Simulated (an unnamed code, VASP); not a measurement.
# Two plane-wave programs on MnSb

Contents of INCAR:

```
PREC = Accurate
ENCUT = 520
EDIFF = 1E-6
ISMEAR = 0
SIGMA = 0.05
LREAL = F
LASPH = T
NELM = 150
ALGO = Normal
ISIF = 2
LWAVE = F
LCHARG = T
ISPIN = 2
MAGMOM = 3.5 3.5 0 0
LORBIT = 11
LMAXMIX = 4
GGA = PE
LELF = T
LVHAR = T
NBANDS = 30
```

File KPOINTS:

```
regular mesh
0
Gamma
  10 10 6
```

File POSCAR:

```
MnSb
1.0
    4.1299975144      0.0000000000      0.0000000000
   -2.0649987572      3.5766827650      0.0000000000
    0.0000000000      0.0000000000      5.7999994997
Mn Sb
2 2
Direct
    0.0000000000      0.0000000000      0.0000000000
    0.0000000000      0.0000000000      0.5000000000
    0.3333333333      0.6666666667      0.2500000000
    0.6666666667      0.3333333333      0.7500000000
```

Input for the unnamed code:

```yaml
crystal:
  lattice:
    - [4.1299975144, 0.0, 0.0]
    - [-2.0649987572, 3.576682765, 0.0]
    - [0.0, 0.0, 5.7999994997]
  atoms:
    - { symbol: Mn, position: [0.0, 0.0, 0.0], spin: 3.5 }
    - { symbol: Mn, position: [0.0, 0.0, 0.5], spin: 3.5 }
    - { symbol: Sb, position: [0.3333333333, 0.6666666667, 0.25] }
    - { symbol: Sb, position: [0.6666666667, 0.3333333333, 0.75] }
basis:
  ecutwfc: 420
  ecutrho_ratio: 4
kpoints:
  mp_grid: { grid: [10, 10, 6] }
hamiltonian:
  xc: pbe
scf:
  occupations: { method: gaussian, width: 0.05 }
output:
  forces: true
  stress: true
  eigenvalues: true
  populations: true
magnetization:
  spin_polarized: true
```

Alike in both runs: task single point; functional PBE; k mesh 10 × 10 × 6; occupations gaussian, width 0.05 eV; collinear spin.

```csv
,VASP,unnamed code
version,VASP 6.6.1,unnamed code
potentials or method,"VASP PAW PBE potentials, release 64 (Mn_pv, Sb)","scalar-relativistic, plane waves, PAW"
plane-wave cutoff (eV),520,420
valence electrons in the cell,36,60
```

|  | VASP | unnamed code | unnamed code less VASP |
| --- | --- | --- | --- |
| gap on the k mesh at the Fermi level (eV) | none | none | - |
| pressure (GPa) | -2.9 | -2.8 | +0.02 |
| traceless stress, the component that is largest in VASP (GPa) | -1.20 | -1.21 | -0.006 |
| net moment per atom (μB) | 1.67 | 1.67 | +0.001 |
| size of the moment on the site where the two differ most (μB) | 3.39 | 3.43 | +0.032 |

Site moments also hang on the region over which each program counts them. A gap of «none» marks a metal or a gap that the smearing closes. VASP's potentials hold 36 valence electrons a cell and the unnamed code's 60, so a difference there can come from the potentials and not from the codes.

Neither program's run includes spin-orbit coupling.

Time and hardware:

- unnamed code: 11 s of wall time on 4 threads of an Intel Xeon Gold 6455B (Sapphire Rapids), started by `dft run input.yaml --threads 4 --pin off --max-ram 9216MiB --backend cpu --events-out ev --progress --plain --runs-dir out`.

Each run was timed once on a host shared with other jobs, which can slow it. A time includes anything else that the run computed. The unnamed code was a development build.
